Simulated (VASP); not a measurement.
# Y (P6_3/mmc) in VASP: a series of runs, part 2 of 2

VASP 6.6.1. Earlier steps stand in the parts before.

### 3 Relaxation of cell and atoms, PBEsol

This run uses another cell than the first one, of 33.01 Å³/atom.

The input, INCAR:

```
PREC = Accurate
ENCUT = 600
EDIFF = 1E-6
ISMEAR = -1
SIGMA = 0.02
LREAL = F
LASPH = T
NELM = 60
ALGO = Normal
ISIF = 3
LWAVE = F
LCHARG = F
GGA = PS
IBRION = 2
NSW = 80
EDIFFG = -0.01
```

The input, KPOINTS:

```
regular mesh
0
Gamma
  7 7 4
```

The input, POSCAR:

```
Y
1.0
    3.6474000000      0.0000000000      0.0000000000
   -1.8237000000      3.1587410600      0.0000000000
    0.0000000000      0.0000000000      5.7306000000
Y
2
Direct
    0.3333333333      0.6666666667      0.2500000000
    0.6666666667      0.3333333333      0.7500000000
```

Potentials or basis: VASP PAW PBE potentials, release 64 (Y_sv).

Run with:

```
$ cat potpaw_PBE.64/Y_sv/POTCAR > POTCAR
$ mpirun -np 1 vasp_std > vasp.out
```

OUTCAR:

```text
PREC = Accurate
   ENCUT = 600
   EDIFF = 1E-6
   ISMEAR = -1
   LREAL = F
   LASPH = T
   NELM = 60
   ISIF = 3
   GGA = PS
   IBRION = 2
   NSW = 80
   EDIFFG = -0.01

 ion  position               nearest neighbor table
   1  0.333  0.667  0.250-   2 3.56   2 3.56   2 3.56   2 3.56   2 3.56   2 3.56
   2  0.667  0.333  0.750-   1 3.56   1 3.56   1 3.56   1 3.56   1 3.56   1 3.56

  LATTYP: Found a hexagonal cell.
 ALAT       =     3.6474000000
 C/A-ratio  =     1.5711465702

  Lattice vectors:

 A1 = (   3.6474000000,   0.0000000000,   0.0000000000)
 A2 = (  -1.8237000000,   3.1587410600,   0.0000000000)
 A3 = (   0.0000000000,   0.0000000000,   5.7306000000)

Analysis of symmetry for initial positions (statically):
=====================================================================
 Subroutine PRICEL returns:
 Original cell was already a primitive cell.

 Routine SETGRP: Setting up the symmetry group for a
 hexagonal supercell.

 Subroutine GETGRP returns: Found 24 space group operations
 (whereof 12 operations were pure point group operations)
 out of a pool of 24 trial point group operations.

The static configuration has the point symmetry D_3d.
 The point group associated with its full space group is D_6h.

Analysis of symmetry for dynamics (positions and initial velocities):
=====================================================================
 Subroutine PRICEL returns:
 Original cell was already a primitive cell.

 Routine SETGRP: Setting up the symmetry group for a
 hexagonal supercell.

 Subroutine GETGRP returns: Found 24 space group operations
 (whereof 12 operations were pure point group operations)
 out of a pool of 24 trial point group operations.

The dynamic configuration has the point symmetry D_3d.
 The point group associated with its full space group is D_6h.

 Subroutine INISYM returns: Found 24 space group operations
 (whereof 12 operations are pure point group operations),
 and found     1 'primitive' translations
[... 119 lines left out ...]
   GGA     = PS    functional components
   LHFCALC =     F    Hartree Fock is set to
   AEXX    =    0.0000 exact exchange contribution
   IVDW    =     0    specifies the selected vdW correction
   LEPSILON=     F    determine dielectric tensor
   LRPA    =     F    only Hartree local field effects (RPA)
 conjugate gradient relaxation of ions
 non-spin polarized calculation
  energy-cutoff  :      600.00
  volume of cell :       66.02
 maximum number of plane-waves:      2237
 NGX is ok and might be reduce to    30

--------------------------------------- Ionic step        1  -------------------------------------------

 number of electron      22.0000002 magnetization

 Free energy of the ion-electron system (eV)
  ---------------------------------------------------
  ext. energy  EPLUGINS =         0.00000000
  ---------------------------------------------------
  free energy    TOTEN  =       -13.62343769 eV

  energy without entropy =      -13.61898370  energy(sigma->0) =      -13.62121070

------------------------ aborting loop because EDIFF is reached ----------------------------------------

  FORCE on cell =-STRESS in cart. coord.  units (eV):
  Direction    XX          YY          ZZ          XY          YZ          ZX
  --------------------------------------------------------------------------------------
  -------------------------------------------------------------------------------------
  Total       -0.7284149     -0.7284149     -1.0802591      0.0000000      0.0000000      0.0000000
  in kB      -17.6763205    -17.6763206    -26.2144644      0.0000000      0.0000000      0.0000000
  external PRESSURE =     -20.5223685 kB  Pullay stress =       0.0000000 kB
[... 89 lines left out ...]
  FREE ENERGIE OF THE ION-ELECTRON SYSTEM (eV)
  ---------------------------------------------------
  free  energy   TOTEN  =       -13.6460164687 eV

  energy  without entropy=      -13.6404314667  energy(sigma->0) =      -13.64322397

[... ionic steps 4 to 8 ...]

--------------------------------------- Ionic step        9  -------------------------------------------

 number of electron      22.0000000 magnetization

------------------------ aborting loop because EDIFF is reached ----------------------------------------
[... 67 lines left out ...]
--------------------------------------- Ionic step       11  -------------------------------------------

 number of electron      22.0000000 magnetization

 Free energy of the ion-electron system (eV)
  ---------------------------------------------------
  ext. energy  EPLUGINS =         0.00000000
  ---------------------------------------------------
  free energy    TOTEN  =       -13.64668454 eV

  energy without entropy =      -13.64107214  energy(sigma->0) =      -13.64387834

 E-fermi :   3.1337     XC(G=0):  -9.7119

 val. band max:        3.1326209727   @ k =   0.2857   0.2857   0.5000
 cond. band min:       3.1425622034   @ k =   0.1429   0.1429   0.0000
 fundamental gap:      0.0099412307
 Fermi energy:         3.1337440561

 k-point     1 :       0.0000    0.0000    0.0000
  band No.  band energies     occupation
      1     -39.3987      2.00000
      2     -39.3032      2.00000
      3     -19.7598      2.00000
      4     -19.2126      2.00000
      5     -19.2126      2.00000
      6     -19.1003      2.00000
      7     -19.1003      2.00000
      8     -19.0392      2.00000
      9      -1.6690      2.00000
     10       1.1762      2.00000
     11       4.2598      0.00000
     12       4.8434      0.00000
     13       4.8434      0.00000
     14       5.3123      0.00000
[... 442 lines left out ...]
  FREE ENERGIE OF THE ION-ELECTRON SYSTEM (eV)
  ---------------------------------------------------
  free  energy   TOTEN  =       -13.6466845392 eV

  energy  without entropy=      -13.6410721385  energy(sigma->0) =      -13.64387834

 reached required accuracy - stopping structural energy minimisation
```

OSZICAR:

```text
N       E                     dE             d eps       ncg     rms          rms(c)
DAV:   1     0.906828370544E+02    0.90683E+02   -0.12477E+04   720   0.153E+03
DAV:   2    -0.642984637722E+01   -0.97113E+02   -0.96178E+02   902   0.299E+02
DAV:   3    -0.139226947810E+02   -0.74928E+01   -0.74357E+01  1352   0.501E+01
DAV:   4    -0.141057187342E+02   -0.18302E+00   -0.18247E+00   798   0.858E+00
[... 89 lines left out ...]
DAV:   2    -0.136467002686E+02    0.80938E-04   -0.23898E-04   953   0.108E-01    0.349E-02
DAV:   3    -0.136466805321E+02    0.19737E-04   -0.18409E-04  1138   0.749E-02    0.209E-02
DAV:   4    -0.136466825101E+02   -0.19780E-05   -0.14273E-05   801   0.235E-02    0.106E-02
DAV:   5    -0.136466845444E+02   -0.20343E-05   -0.72615E-06   738   0.129E-02    0.421E-03
DAV:   6    -0.136466845392E+02    0.51341E-08   -0.45699E-07   360   0.509E-03
  11 F= -.13646685E+02 E0= -.13643878E+02  d E =-.114867E-04
```

CONTCAR:

```text
Y
   1.00000000000000
     3.6080039563439406    0.0000000000000000    0.0000000000000000
    -1.8040019781719703    3.1246230853121801    0.0000000000000000
    -0.0000000000000000    0.0000000000000000    5.5705640753735777
  Y
     2
Direct
     0.3333333332999970    0.6666666667000030    0.2500000000000000
     0.6666666667000030    0.3333333332999970    0.7500000000000000

  0.00000000E+00  0.00000000E+00  0.00000000E+00
  0.00000000E+00  0.00000000E+00  0.00000000E+00
```

Wall time 10 min (1 thread of Intel Xeon 8259CL, shared host); peak memory 0.23 GiB.

What came out:

```
Free energy                           : -13.6467 eV
Relaxed volume                        : 31.40 Å³/atom
Relaxed cell                          : a = 3.608 Å, b = 3.608 Å, c = 5.571 Å, α = 90.00°, β = 90.00°, γ = 120.00°
Space group after relaxing (to 0.1 Å) : P6_3/mmc (No. 194)
Energy gained by relaxing             : 11.6 meV/atom
Ionic steps                           : 11
Pressure after relaxing               : 0.0 GPa
Band gap on the k mesh                : zero (bands 11 and 12 overlap by 1.64 eV)
```

Step by step:
```csv
step,energy change (eV),largest force (eV/Å),pressure (GPa),volume (Å³)
1,0.0000,0.0000,-2.05,66.02
2,-0.0216,0.0000,0.52,62.06
3,-0.0226,0.0000,0.05,62.73
4,-0.0226,0.0000,-0.02,62.79
5,-0.0230,0.0000,-0.02,62.82
6,-0.0232,0.0000,-0.06,62.88
7,-0.0232,0.0000,-0.05,62.87
8,-0.0232,0.0000,-0.03,62.85
9,-0.0232,0.0000,-0.05,62.87
10,-0.0232,0.0000,0.08,62.75
11,-0.0232,0.0000,-0.01,62.80
```

Final structure:
```
CELL_PARAMETERS angstrom
3.60800 0.00000 0.00000
-1.80400 3.12462 0.00000
0.00000 0.00000 5.57056
ATOMIC_POSITIONS crystal
Y 0.33333 0.66667 0.25000
Y 0.66667 0.33333 0.75000
```

Caveat: the PAW data sets were made with another functional, which shifts forces and pressure a little.
